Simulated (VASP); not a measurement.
# HfMo (Cmmm) in VASP: notebook

Runs on HfMo. Level: PBE. Tasks: single point.

Everything below comes from runs of VASP 6.6.1. Logs are shortened: lines on timing, memory, paths and dates and some standing lists are left out, and cuts for length are marked.

## (1) The cell of the first run

Symmetry: Cmmm, No. 65, orthorhombic system. Conventional cell: a = 3.175 Å, b = 4.660 Å, c = 4.303 Å, α = 90.00°, β = 90.00°, γ = 90.00°. Hf (site symmetry mmm) has 8 Mo at 2.67 to 3.17 Å and 6 Hf at 2.82 to 3.18 Å within 3.5 Å. Within 3.5 Å of Mo (site symmetry mmm) lie 8 Hf at 2.67 to 3.17 Å and 6 Mo at 2.82 to 3.18 Å.

## (2) Single point, PBE

File INCAR:

```
PREC = Accurate
ENCUT = 520
EDIFF = 1E-6
ISMEAR = -1
SIGMA = 0.05
LREAL = F
LASPH = T
NELM = 60
ALGO = Normal
ISIF = 2
LWAVE = F
LCHARG = T
GGA = PE
LELF = T
LVHAR = T
NBANDS = 19
```

File KPOINTS:

```
regular mesh
0
Gamma
  10 10 6
```

File POSCAR:

```
HfMo
1.0
    1.5876719209     -2.3300276291      0.0000000000
    1.5876719209      2.3300276291      0.0000000000
    0.0000000000      0.0000000000      4.3028460594
Hf Mo
1 1
Direct
    0.0000000000      0.0000000000      0.0000000000
    0.5000000000      0.5000000000      0.5000000000
```

Potentials or basis: VASP PAW PBE potentials, release 64 (Hf_pv, Mo_sv).

The run is started by

```bash
$ cat potpaw_PBE.64/Hf_pv/POTCAR potpaw_PBE.64/Mo_sv/POTCAR > POTCAR
$ mpirun -np 1 vasp_std > vasp.out
```

OUTCAR:

```text
PREC = Accurate
   ENCUT = 520
   EDIFF = 1E-6
   ISMEAR = -1
   LREAL = F
   LASPH = T
   NELM = 60
   ISIF = 2
   GGA = PE

 ion  position               nearest neighbor table
   1  0.000  0.000  0.000-   2 2.67   2 2.67   2 2.67   2 2.67   2 3.17   2 3.17   2 3.17   2 3.17

   2  0.500  0.500  0.500-   1 2.67   1 2.67   1 2.67   1 2.67   1 3.17   1 3.17   1 3.17   1 3.17

  LATTYP: Found a base centered orthorhombic cell.
 ALAT       =     3.1753438418
 B/A-ratio  =     1.4675750062
 C/A-ratio  =     1.3550803547

  Lattice vectors:

 A1 = (   1.5876719209,  -2.3300276291,   0.0000000000)
 A2 = (   1.5876719209,   2.3300276291,   0.0000000000)
 A3 = (   0.0000000000,   0.0000000000,   4.3028460594)

Analysis of symmetry for initial positions (statically):
=====================================================================
 Subroutine PRICEL returns:
 Original cell was already a primitive cell.

 Routine SETGRP: Setting up the symmetry group for a
 base centered orthorhombic supercell.

 Subroutine GETGRP returns: Found  8 space group operations
 (whereof  8 operations were pure point group operations)
 out of a pool of  8 trial point group operations.

The static configuration has the point symmetry D_2h.

Analysis of symmetry for dynamics (positions and initial velocities):
=====================================================================
 Subroutine PRICEL returns:
 Original cell was already a primitive cell.

 Routine SETGRP: Setting up the symmetry group for a
 base centered orthorhombic supercell.

 Subroutine GETGRP returns: Found  8 space group operations
 (whereof  8 operations were pure point group operations)
 out of a pool of  8 trial point group operations.

The dynamic configuration has the point symmetry D_2h.

 Subroutine INISYM returns: Found  8 space group operations
 (whereof  8 operations are pure point group operations),
 and found     1 'primitive' translations

----------------------------------------------------------------------------------------

                                     Primitive cell

  volume of cell :      31.8352

  direct lattice vectors                    reciprocal lattice vectors
     1.587671921 -2.330027629  0.000000000     0.314926524 -0.214589730  0.000000000
     1.587671921  2.330027629  0.000000000     0.314926524  0.214589730  0.000000000
     0.000000000  0.000000000  4.302846059     0.000000000  0.000000000  0.232404317

  length of vectors
     2.819526712  2.819526712  4.302846059     0.381087218  0.381087218  0.232404317

  position of ions in fractional coordinates (direct lattice)
     0.000000000  0.000000000  0.000000000
     0.500000000  0.500000000  0.500000000

  ion indices of the primitive-cell ions
   primitive index   ion index
                 1           1
                 2           2

----------------------------------------------------------------------------------------

 KPOINTS: regular mesh

Automatic generation of k-mesh.
 Grid dimensions read from file:
 generate k-points for:   10   10    6

 Generating k-lattice:

  Cartesian coordinates                     Fractional coordinates (reciprocal lattice)
     0.031492652 -0.021458973  0.000000000     0.100000000  0.000000000  0.000000000
     0.031492652  0.021458973  0.000000000     0.000000000  0.100000000  0.000000000
     0.000000000  0.000000000  0.038734053     0.000000000  0.000000000  0.166666667

  Length of vectors
     0.038108722  0.038108722  0.038734053

  Shift w.r.t. Gamma in fractional coordinates (k-lattice)
     0.000000000  0.000000000  0.000000000

 Subroutine IBZKPT returns following result:
 ===========================================

 Found    124 irreducible k-points:

 Following reciprocal coordinates:
            Coordinates               Weight
  0.000000  0.000000  0.000000      1.000000
  0.100000 -0.000000  0.000000      4.000000
  0.200000 -0.000000  0.000000      4.000000
  0.300000  0.000000  0.000000      4.000000
  0.400000  0.000000  0.000000      4.000000
  0.500000  0.000000  0.000000      2.000000
[... 16 lines left out ...]
  0.300000  0.300000  0.000000      2.000000
  0.400000  0.300000  0.000000      4.000000
 [... further k-points ...]
   k-points           NKPTS =    124   k-points in BZ     NKDIM =    124   number of bands    NBANDS=     19
   number of dos      NEDOS =    301   number of ions     NIONS =      2
   total plane-waves  NPLWV =  18432
   dimension x,y,z NGX =    24 NGY =   24 NGZ =   32
   dimension x,y,z NGXF=    48 NGYF=   48 NGZF=   64
   ions per type =               1   1
   NGX,Y,Z   is equivalent  to a cutoff of  14.15, 14.15, 12.36 a.u.
   NGXF,Y,Z  is equivalent  to a cutoff of  28.30, 28.30, 24.73 a.u.
 SYSTEM =  unknown system
   PREC   = accura    normal or accurate (medium, high low for compatibility)
   ISTART =      0    job   : 0-new  1-cont  2-samecut
   ICHARG =      2    charge: 1-file 2-atom 10-const
   ISPIN  =      1    spin polarized calculation?
   LNONCOLLINEAR =      F non collinear calculations
   LSORBIT =      F    spin-orbit coupling
   LASPH  =      T    aspherical Exc in radial PAW
   ENCUT  =  520.0 eV  38.22 Ry    6.18 a.u.   5.24  5.24  8.00*2*pi/ulx,y,z
   NELM   =     60;   NELMIN=  2; NELMDL= -5     # of ELM steps
   EDIFF  = 0.1E-05   stopping-criterion for ELM
   LREAL  =      F    real-space projection
   EDIFFG = 0.1E-04   stopping-criterion for IOM
   NSW    =      0    number of steps for IOM
   IBRION =     -1    ionic relax: 0-MD 1-quasi-New 2-CG
   NFREE  =      0    steps in history (QN), initial steepest desc. (CG)
   ISIF   =      2    stress and relaxation
   ISYM   =      2    0-nonsym 1-usesym 2-fastsym
   POTIM  = 0.5000    time-step for ionic-motion
   TEBEG  =    0.0;   TEEND  =   0.0 temperature during run
   PSTRESS=    0.0 pullay stress
   NELECT =      24.0000    total number of electrons
   NUPDOWN=      -1.0000    fix difference up-down
   EMIN   =  10.00;   EMAX   =-10.00  energy-range for DOS
   EFERMI =   0.00;   METHOD = LEGACY
   ISMEAR =    -1;   SIGMA  =   0.05  broadening in eV -4-tet -1-fermi 0-gaus
   EFERMI_NEDOS =   21; number of points for ismear=-14 and -15
   IALGO  =     38    algorithm
   IMIX   =      4    mixing-type and parameters
     AMIX     =   0.40;   BMIX     =  1.00
     AMIX_MAG =   1.60;   BMIX_MAG =  1.00
  volume/ion in A,a.u.               =      15.92       107.42
  Fermi-wavevector in a.u.,A,eV,Ry     =   1.489965  2.815625 30.204870  2.219995
  Thomas-Fermi vector in A             =   2.602807
   LORBIT       =      0    0 simple, 1 ext, 2 COOP (PROOUT), +10 PAW based schemes
   GGA     = PE    functional components
   LHFCALC =     F    Hartree Fock is set to
   AEXX    =    0.0000 exact exchange contribution
   IVDW    =     0    specifies the selected vdW correction
   LEPSILON=     F    determine dielectric tensor
   LRPA    =     F    only Hartree local field effects (RPA)
 non-spin polarized calculation
  energy-cutoff  :      520.00
  volume of cell :       31.84
 maximum number of plane-waves:       876
 NGX is ok and might be reduce to    24

 number of electron      24.0000001 magnetization

 Free energy of the ion-electron system (eV)
  ---------------------------------------------------
  ext. energy  EPLUGINS =         0.00000000
  ---------------------------------------------------
  free energy    TOTEN  =       -20.30141805 eV

  energy without entropy =      -20.29026036  energy(sigma->0) =      -20.29583921

 E-fermi :   9.4433     XC(G=0): -13.0915

 val. band max:        9.4239684851   @ k =  -0.3000   0.2000   0.0000
 cond. band min:       9.4734943441   @ k =   0.4000   0.4000   0.1667
 fundamental gap:      0.0495258590
 Fermi energy:         9.4432823348

 k-point     1 :       0.0000    0.0000    0.0000
  band No.  band energies     occupation
      1     -50.7586      2.00000
      2     -25.1356      2.00000
      3     -24.5572      2.00000
      4     -24.3826      2.00000
      5     -19.9595      2.00000
      6     -19.6032      2.00000
[... 11 lines left out ...]
     18      15.5938      0.00000
     19      18.5631      0.00000

 k-point     2 :       0.1000   -0.0000    0.0000
  band No.  band energies     occupation
      1     -50.7495      2.00000
      2     -25.1116      2.00000
      3     -24.6048      2.00000
      4     -24.4192      2.00000
      5     -19.9665      2.00000
      6     -19.7050      2.00000
[... 11 lines left out ...]
     18      15.6350      0.00000
     19      18.9753      0.00000

 k-point     3 :       0.2000   -0.0000    0.0000
  band No.  band energies     occupation
      1     -50.7255      2.00000
      2     -25.0478      2.00000
      3     -24.7754      2.00000
      4     -24.4654      2.00000
      5     -20.0453      2.00000
      6     -19.9855      2.00000
[... 11 lines left out ...]
     18      15.4477      0.00000
     19      20.3060      0.00000

 k-point     4 :       0.3000    0.0000    0.0000
  band No.  band energies     occupation
      1     -50.6956      2.00000
      2     -25.0102      2.00000
      3     -24.9673      2.00000
      4     -24.4917      2.00000
      5     -20.4754      2.00000
      6     -20.0107      2.00000
[... 11 lines left out ...]
     18      15.4465      0.00000
     19      20.8134      0.00000

 k-point     5 :       0.4000    0.0000    0.0000
  band No.  band energies     occupation
      1     -50.6714      2.00000
      2     -25.2007      2.00000
      3     -24.9005      2.00000
      4     -24.5070      2.00000
      5     -20.8102      2.00000
      6     -20.0326      2.00000
[... 11 lines left out ...]
     18      16.2480      0.00000
     19      20.5487      0.00000

 k-point     6 :       0.5000    0.0000    0.0000
  band No.  band energies     occupation
      1     -50.6621      2.00000
      2     -25.2729      2.00000
      3     -24.8747      2.00000
      4     -24.5123      2.00000
      5     -20.9346      2.00000
      6     -20.0413      2.00000
[... 11 lines left out ...]
     18      16.3511      0.00000
     19      20.1306      0.00000

 k-point     7 :       0.1000    0.1000    0.0000
  band No.  band energies     occupation
      1     -50.7376      2.00000
      2     -25.0676      2.00000
      3     -24.6722      2.00000
      4     -24.4679      2.00000
      5     -19.9981      2.00000
      6     -19.8535      2.00000
[... 11 lines left out ...]
     18      15.2239      0.00000
     19      19.8675      0.00000

 k-point     8 :       0.2000    0.1000    0.0000
  band No.  band energies     occupation
      1     -50.7125      2.00000
      2     -24.9952      2.00000
      3     -24.8249      2.00000
      4     -24.5436      2.00000
      5     -20.1580      2.00000
      6     -20.0274      2.00000
[... 256 lines left out ...]
 k-point    20 :      -0.4000    0.2000    0.0000
  band No.  band energies     occupation
      1     -50.6540      2.00000
      2     -25.1318      2.00000
      3     -24.9345      2.00000
      4     -24.7009      2.00000
      5     -20.6476      2.00000
      6     -19.9027      2.00000
[... 11 lines left out ...]
     18      16.5610      0.00000
     19      21.2822      0.00000

 k-point    21 :      -0.3000    0.2000    0.0000
  band No.  band energies     occupation
      1     -50.6783      2.00000
      2     -24.9990      2.00000
      3     -24.9390      2.00000
      4     -24.6842      2.00000
      5     -20.3223      2.00000
      6     -19.8847      2.00000
[... 11 lines left out ...]
     18      16.9068      0.00000
     19      20.6159      0.00000

 k-point    22 :      -0.2000    0.2000    0.0000
  band No.  band energies     occupation
      1     -50.7044      2.00000
      2     -25.0498      2.00000
      3     -24.7196      2.00000
      4     -24.6827      2.00000
      5     -19.9690      2.00000
      6     -19.8981      2.00000
[... 11 lines left out ...]
     18      18.1477      0.00000
     19      18.5846      0.00000

 k-point    23 :       0.3000    0.3000    0.0000
  band No.  band energies     occupation
      1     -50.6393      2.00000
      2     -24.9959      2.00000
      3     -24.9933      2.00000
      4     -24.8517      2.00000
      5     -20.4607      2.00000
      6     -20.4106      2.00000
[... 11 lines left out ...]
     18      16.4056      0.00000
     19      19.4152      0.00000

 k-point    24 :       0.4000    0.3000    0.0000
  band No.  band energies     occupation
      1     -50.6238      2.00000
      2     -25.1627      2.00000
      3     -24.9369      2.00000
      4     -24.8548      2.00000
      5     -20.6914      2.00000
      6     -20.3155      2.00000
[... 11 lines left out ...]
     18      16.7251      0.00000
     19      19.7563      0.00000

 [... further k-points ...]

------------------------ aborting loop because EDIFF is reached ----------------------------------------

  FORCE on cell =-STRESS in cart. coord.  units (eV):
  Direction    XX          YY          ZZ          XY          YZ          ZX
  --------------------------------------------------------------------------------------
  -------------------------------------------------------------------------------------
  Total        5.9298339      5.9378679      5.8248789      0.0000000      0.0000000      0.0000000
  in kB      298.4320545    298.8363829    293.1499622      0.0000000      0.0000000      0.0000000
  external PRESSURE =     296.8061332 kB  Pullay stress =       0.0000000 kB

 VOLUME and BASIS-vectors are now :
 -----------------------------------------------------------------------------
  energy-cutoff  :      520.00
  volume of cell :       31.84
      direct lattice vectors                 reciprocal lattice vectors
     1.587671921 -2.330027629  0.000000000     0.314926524 -0.214589730  0.000000000
     1.587671921  2.330027629  0.000000000     0.314926524  0.214589730  0.000000000
     0.000000000  0.000000000  4.302846059     0.000000000  0.000000000  0.232404317

 POSITION                                       TOTAL-FORCE (eV/Angst)
 -----------------------------------------------------------------------------------
      0.00000      0.00000      0.00000         0.000000      0.000000      0.000000
      1.58767      0.00000      2.15142        -0.000000      0.000000      0.000000
 -----------------------------------------------------------------------------------
    total drift:                                0.000000      0.000000     -0.000000

  FREE ENERGIE OF THE ION-ELECTRON SYSTEM (eV)
  ---------------------------------------------------
  free  energy   TOTEN  =       -20.3014180547 eV

  energy  without entropy=      -20.2902603625  energy(sigma->0) =      -20.29583921
```

Run time: 90 s. Hardware: 1 thread of AMD EPYC 7R13, shared host; peak memory 0.21 GiB.

Results:

```
Free energy            : -20.3014 eV
Pressure               : 29.7 GPa
Band gap on the k mesh : zero (bands 12 and 13 overlap by 3.46 eV)
```

Levels at points of the mesh, in eV from the Fermi level:
| k point | band 10 | band 11 | band 12 | band 13 | band 14 | band 15 |
| --- | --- | --- | --- | --- | --- | --- |
| (0.00, 0.00, 0.00) | -2.12 | -0.46 | 0.03 | 1.41 | 2.26 | 2.87 |
| (0.50, 0.00, 0.00) | -1.81 | -0.89 | -0.78 | 0.04 | 1.61 | 3.12 |
| (0.50, 0.50, 0.00) | -4.53 | -2.33 | 1.92 | 4.14 | 4.38 | 5.52 |
| (0.00, 0.00, 0.50) | -1.49 | -0.48 | 0.31 | 1.12 | 1.31 | 1.51 |
| (0.50, 0.00, 0.50) | -2.37 | -1.81 | 2.38 | 2.82 | 2.82 | 2.89 |
| (0.50, 0.50, 0.50) | -2.58 | -1.90 | 0.04 | 0.85 | 2.21 | 3.18 |

Caveat: the cell stands under pressure; spin-orbit coupling is left out, which moves the levels of the heavy elements.

(Continued in part 2 of 2.)

The gap in the log of VASP goes by the Fermi energy; the results here count the filled bands.